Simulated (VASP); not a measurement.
# CdS in VASP: single point with r2SCAN

Aim: the single point of CdS with r2SCAN.

All numbers are computed with VASP 6.6.1; they aren't measurements. Logs are shortened: lines on timing, memory, paths and dates and some standing lists are left out, and cuts for length are marked.

**1. The cell of the first run**

The cell holds a slab with vacuum, 2 atoms: a = 4.231 Å, b = 4.231 Å, c = 28.000 Å, α = 90.00°, β = 90.00°, γ = 120.00°.

**2. Single point, r2SCAN**

File POSCAR:

```
CdS
1.0
    4.2308679673      0.0000000000      0.0000000000
   -2.1154339836      3.6640391397      0.0000000000
    0.0000000000      0.0000000000     28.0000000000
Cd S
1 1
Direct
    0.3333333333      0.6666666667      0.5001013074
    0.6666666667      0.3333333333      0.4998986926
```

File INCAR.step1:

```
ALGO = Normal
DIPOL = 0.5 0.5 0.500
EDIFF = 1E-5
ENCUT = 440
GGA = PE
GGA_COMPAT = False
IDIPOL = 3
ISMEAR = 0
LASPH = True
LCHARG = False
LDIPOL = True
LREAL = False
LWAVE = True
NBANDS = 16
NELM = 120
NELMDL = -8
PREC = Accurate
SIGMA = 0.02
```

File INCAR.step2:

```
ALGO = Normal
DIPOL = 0.5 0.5 0.500
EDIFF = 1E-6
ENCUT = 440
GGA_COMPAT = False
IDIPOL = 3
ISIF = 2
ISMEAR = 0
ISTART = 1
LASPH = True
LCHARG = False
LDIPOL = True
LMIXTAU = True
LREAL = False
LWAVE = False
METAGGA = R2SCAN
NBANDS = 16
NELM = 120
PREC = Accurate
SIGMA = 0.02
```

File KPOINTS:

```
k-points
0
Gamma
  9 9 1
```

Potentials or basis: VASP PAW PBE potentials, release 64 (Cd, S).

Launch:

```sh
> cat potpaw_PBE.64/Cd/POTCAR potpaw_PBE.64/S/POTCAR > POTCAR
> cp INCAR.step1 INCAR
> mpirun -np 1 vasp_std > vasp.out
> cp INCAR.step2 INCAR
> mpirun -np 1 vasp_std > vasp.out
```

OUTCAR:

```text
EDIFF = 1E-6
   ENCUT = 440
   ISIF = 2
   ISMEAR = 0
   ISTART = 1
   LASPH = True
   LREAL = False
   METAGGA = R2SCAN
   NELM = 120
   PREC = Accurate

 ion  position               nearest neighbor table
   1  0.333  0.667  0.500-   2 2.44   2 2.44   2 2.44
   2  0.667  0.333  0.500-   1 2.44   1 2.44   1 2.44

  LATTYP: Found a hexagonal cell.
 ALAT       =     4.2308679673
 C/A-ratio  =     6.6180273685

  Lattice vectors:

 A1 = (   4.2308679673,   0.0000000000,   0.0000000000)
 A2 = (  -2.1154339836,   3.6640391397,   0.0000000000)
 A3 = (   0.0000000000,   0.0000000000,  28.0000000000)

Analysis of symmetry for initial positions (statically):
=====================================================================
 Subroutine PRICEL returns:
 Original cell was already a primitive cell.

 Routine SETGRP: Setting up the symmetry group for a
 hexagonal supercell.

 Subroutine GETGRP returns: Found  6 space group operations
 (whereof  6 operations were pure point group operations)
 out of a pool of 24 trial point group operations.

The static configuration has the point symmetry C_3v.

Analysis of symmetry for dynamics (positions and initial velocities):
=====================================================================
 Subroutine PRICEL returns:
 Original cell was already a primitive cell.

 Routine SETGRP: Setting up the symmetry group for a
 hexagonal supercell.

 Subroutine GETGRP returns: Found  6 space group operations
 (whereof  6 operations were pure point group operations)
 out of a pool of 24 trial point group operations.

The dynamic configuration has the point symmetry C_3v.

 Subroutine INISYM returns: Found  6 space group operations
 (whereof  6 operations are pure point group operations),
 and found     1 'primitive' translations

----------------------------------------------------------------------------------------

                                     Primitive cell

  volume of cell :     434.0578

  direct lattice vectors                    reciprocal lattice vectors
     4.230867967  0.000000000  0.000000000     0.236358120  0.136461424  0.000000000
    -2.115433984  3.664039140  0.000000000     0.000000000  0.272922849  0.000000000
     0.000000000  0.000000000 28.000000000     0.000000000  0.000000000  0.035714286

  length of vectors
     4.230867967  4.230867967 28.000000000     0.272922849  0.272922849  0.035714286

  position of ions in fractional coordinates (direct lattice)
     0.333333333  0.666666667  0.500101307
     0.666666667  0.333333333  0.499898693

  ion indices of the primitive-cell ions
   primitive index   ion index
                 1           1
                 2           2

----------------------------------------------------------------------------------------

 KPOINTS: k-points

Automatic generation of k-mesh.
 Grid dimensions read from file:
 generate k-points for:    9    9    1

 Generating k-lattice:

  Cartesian coordinates                     Fractional coordinates (reciprocal lattice)
     0.026262013  0.015162380  0.000000000     0.111111111  0.000000000  0.000000000
     0.000000000  0.030324761  0.000000000     0.000000000  0.111111111  0.000000000
     0.000000000  0.000000000  0.035714286     0.000000000  0.000000000  1.000000000

  Length of vectors
     0.030324761  0.030324761  0.035714286

  Shift w.r.t. Gamma in fractional coordinates (k-lattice)
     0.000000000  0.000000000  0.000000000

 Subroutine IBZKPT returns following result:
 ===========================================

 Found     12 irreducible k-points:

 Following reciprocal coordinates:
            Coordinates               Weight
  0.000000  0.000000  0.000000      1.000000
  0.111111  0.000000  0.000000      6.000000
  0.222222  0.000000  0.000000      6.000000
  0.333333  0.000000  0.000000      6.000000
  0.444444  0.000000  0.000000      6.000000
  0.111111  0.111111  0.000000      6.000000
  0.222222  0.111111  0.000000     12.000000
  0.333333  0.111111  0.000000     12.000000
  0.444444  0.111111  0.000000      6.000000
  0.222222  0.222222  0.000000      6.000000
  0.333333  0.222222  0.000000     12.000000
  0.333333  0.333333  0.000000      2.000000
   k-points           NKPTS =     12   k-points in BZ     NKDIM =     12   number of bands    NBANDS=     16
   number of dos      NEDOS =    301   number of ions     NIONS =      2
   total plane-waves  NPLWV = 172800
   dimension x,y,z NGX =    30 NGY =   30 NGZ =  192
   dimension x,y,z NGXF=    60 NGYF=   60 NGZF=  384
   ions per type =               1   1
   NGX,Y,Z   is equivalent  to a cutoff of  11.79, 11.79, 11.40 a.u.
   NGXF,Y,Z  is equivalent  to a cutoff of  23.58, 23.58, 22.80 a.u.
 SYSTEM =  unknown system
   PREC   = accura    normal or accurate (medium, high low for compatibility)
   ISTART =      1    job   : 0-new  1-cont  2-samecut
   ICHARG =      0    charge: 1-file 2-atom 10-const
   ISPIN  =      1    spin polarized calculation?
   LNONCOLLINEAR =      F non collinear calculations
   LSORBIT =      F    spin-orbit coupling
   LASPH  =      T    aspherical Exc in radial PAW
   ENCUT  =  440.0 eV  32.34 Ry    5.69 a.u.   7.24  7.24 47.89*2*pi/ulx,y,z
   NELM   =    120;   NELMIN=  2; NELMDL=  0     # of ELM steps
   EDIFF  = 0.1E-05   stopping-criterion for ELM
   LREAL  =      F    real-space projection
   EDIFFG = 0.1E-04   stopping-criterion for IOM
   NSW    =      0    number of steps for IOM
   IBRION =     -1    ionic relax: 0-MD 1-quasi-New 2-CG
   NFREE  =      0    steps in history (QN), initial steepest desc. (CG)
   ISIF   =      2    stress and relaxation
   ISYM   =      2    0-nonsym 1-usesym 2-fastsym
   POTIM  = 0.5000    time-step for ionic-motion
   TEBEG  =    0.0;   TEEND  =   0.0 temperature during run
   PSTRESS=    0.0 pullay stress
   NELECT =      18.0000    total number of electrons
   NUPDOWN=      -1.0000    fix difference up-down
   EMIN   =  10.00;   EMAX   =-10.00  energy-range for DOS
   EFERMI =   0.00;   METHOD = LEGACY
   ISMEAR =     0;   SIGMA  =   0.02  broadening in eV -4-tet -1-fermi 0-gaus
   EFERMI_NEDOS =   21; number of points for ismear=-14 and -15
   IALGO  =     38    algorithm
   IMIX   =      4    mixing-type and parameters
     AMIX     =   0.40;   BMIX     =  1.00
     AMIX_MAG =   1.60;   BMIX_MAG =  1.00
  volume/ion in A,a.u.               =     217.03      1464.58
  Fermi-wavevector in a.u.,A,eV,Ry     =   0.566652  1.070817  4.368756  0.321095
  Thomas-Fermi vector in A             =   1.605137
   LORBIT       =      0    0 simple, 1 ext, 2 COOP (PROOUT), +10 PAW based schemes
   METAGGA = R2SCAN    functional components
   LHFCALC =     F    Hartree Fock is set to
   AEXX    =    0.0000 exact exchange contribution
   IVDW    =     0    specifies the selected vdW correction
   LEPSILON=     F    determine dielectric tensor
   LRPA    =     F    only Hartree local field effects (RPA)
 non-spin polarized calculation
 Gauss-broadening in eV      SIGMA  =   0.02
  energy-cutoff  :      440.00
  volume of cell :      434.06
 maximum number of plane-waves:      9117
 NGX is ok and might be reduce to    30
   NGX = 15   NGY = 15   NGZ = 95

 number of electron      17.9999991 magnetization

 dipolmoment           0.000000      0.000000     -0.001600 electrons x Angstroem

 Free energy of the ion-electron system (eV)
  ---------------------------------------------------
  ext. energy  EPLUGINS =         0.00000000
  ---------------------------------------------------
  free energy    TOTEN  =       -29.02469837 eV

  energy without entropy =      -29.02469837  energy(sigma->0) =      -29.02469837

 E-fermi :  -5.0664     XC(G=0):  -1.4093

 val. band max:       -5.1592693300   @ k =   0.0000   0.0000   0.0000
 cond. band min:      -3.0265815866   @ k =   0.0000   0.0000   0.0000
 fundamental gap:      2.1326877435
 Fermi energy:        -5.0664411448

 k-point     1 :       0.0000    0.0000    0.0000
  band No.  band energies     occupation
      1     -17.3961      2.00000
      2     -13.1238      2.00000
      3     -13.1238      2.00000
      4     -12.5626      2.00000
      5     -12.5626      2.00000
      6     -12.3480      2.00000
[... 8 lines left out ...]
     15       1.6737      0.00000
     16       2.0110      0.00000

 k-point     2 :       0.1111    0.0000    0.0000
  band No.  band energies     occupation
      1     -17.3551      2.00000
      2     -13.1052      2.00000
      3     -13.0880      2.00000
      4     -12.5779      2.00000
      5     -12.5647      2.00000
      6     -12.3330      2.00000
[... 8 lines left out ...]
     15       1.7983      0.00000
     16       2.0766      0.00000

 k-point     3 :       0.2222    0.0000    0.0000
  band No.  band energies     occupation
      1     -17.2507      2.00000
      2     -13.0403      2.00000
      3     -12.9939      2.00000
      4     -12.6157      2.00000
      5     -12.5700      2.00000
      6     -12.2900      2.00000
[... 8 lines left out ...]
     15       1.9145      0.00000
     16       2.3070      0.00000

 k-point     4 :       0.3333    0.0000    0.0000
  band No.  band energies     occupation
      1     -17.1312      2.00000
      2     -12.9297      2.00000
      3     -12.8799      2.00000
      4     -12.6570      2.00000
      5     -12.5760      2.00000
      6     -12.2220      2.00000
[... 8 lines left out ...]
     15       2.5737      0.00000
     16       2.8097      0.00000
[... 96 lines left out ...]
 k-point    10 :       0.2222    0.2222    0.0000
  band No.  band energies     occupation
      1     -17.0788      2.00000
      2     -12.9401      2.00000
      3     -12.7888      2.00000
      4     -12.6645      2.00000
      5     -12.5890      2.00000
      6     -12.1392      2.00000
[... 8 lines left out ...]
     15       2.6972      0.00000
     16       3.1105      0.00000

 k-point    11 :       0.3333    0.2222    0.0000
  band No.  band energies     occupation
      1     -17.0192      2.00000
      2     -12.8768      2.00000
      3     -12.7530      2.00000
      4     -12.6781      2.00000
      5     -12.5982      2.00000
      6     -12.0176      2.00000
[... 8 lines left out ...]
     15       3.5892      0.00000
     16       3.6030      0.00000

 k-point    12 :       0.3333    0.3333    0.0000
  band No.  band energies     occupation
      1     -16.9987      2.00000
      2     -12.8576      2.00000
      3     -12.7561      2.00000
      4     -12.6781      2.00000
      5     -12.6061      2.00000
      6     -11.9441      2.00000
[... 8 lines left out ...]
     15       4.4196      0.00000
     16       4.4941      0.00000

------------------------ aborting loop because EDIFF is reached ----------------------------------------

 vacuum level on the upper side and lower side of the slab       (xc-potential included)        -0.001         0.017

  FORCE on cell =-STRESS in cart. coord.  units (eV):
  Direction    XX          YY          ZZ          XY          YZ          ZX
  --------------------------------------------------------------------------------------
  -------------------------------------------------------------------------------------
  Total       -0.0512751     -0.0512751     -0.0636800     -0.0000000      0.0000000     -0.0000000
  in kB       -0.1892646     -0.1892646     -0.2350530     -0.0000000      0.0000000     -0.0000000
  external PRESSURE =      -0.2045274 kB  Pullay stress =       0.0000000 kB

 VOLUME and BASIS-vectors are now :
 -----------------------------------------------------------------------------
  energy-cutoff  :      440.00
  volume of cell :      434.06
      direct lattice vectors                 reciprocal lattice vectors
     4.230867967  0.000000000  0.000000000     0.236358120  0.136461424  0.000000000
    -2.115433984  3.664039140  0.000000000     0.000000000  0.272922849  0.000000000
     0.000000000  0.000000000 28.000000000     0.000000000  0.000000000  0.035714286

 POSITION                                       TOTAL-FORCE (eV/Angst)
 -----------------------------------------------------------------------------------
     -0.00000      2.44269     14.00284         0.000000     -0.000000     -0.002367
      2.11543      1.22135     13.99716        -0.000000      0.000000      0.002367
 -----------------------------------------------------------------------------------
    total drift:                                0.000000     -0.000001      0.000334

  FREE ENERGIE OF THE ION-ELECTRON SYSTEM (eV)
  ---------------------------------------------------
  free  energy   TOTEN  =       -29.0246983741 eV

  energy  without entropy=      -29.0246983741  energy(sigma->0) =      -29.02469837

 vacuum level on the upper side and lower side of the slab         0.763         0.782
```

It took 7.5 min on 1 thread of Intel Xeon (Emerald Rapids), shared host; peak memory 0.48 GiB.

Results:

```yaml
Free_energy: -29.0247 eV
Band_gap_on_the_k_mesh: 2.13 eV
```

Forces on the atoms (eV/Å):
```
Cd   0.000  0.000 -0.002
S    0.000  0.000  0.002
```

Levels at points of the mesh, in eV from the valence-band top:
```csv
k point,band 6,band 7,band 8,band 9,band 10,band 11,band 12,band 13
"(0.00, 0.00, 0.00)",-7.19,-1.32,0.00,0.00,2.13,5.65,5.81,6.09
```

Caveat: the PAW data sets were made with another functional, which shifts forces and pressure a little.
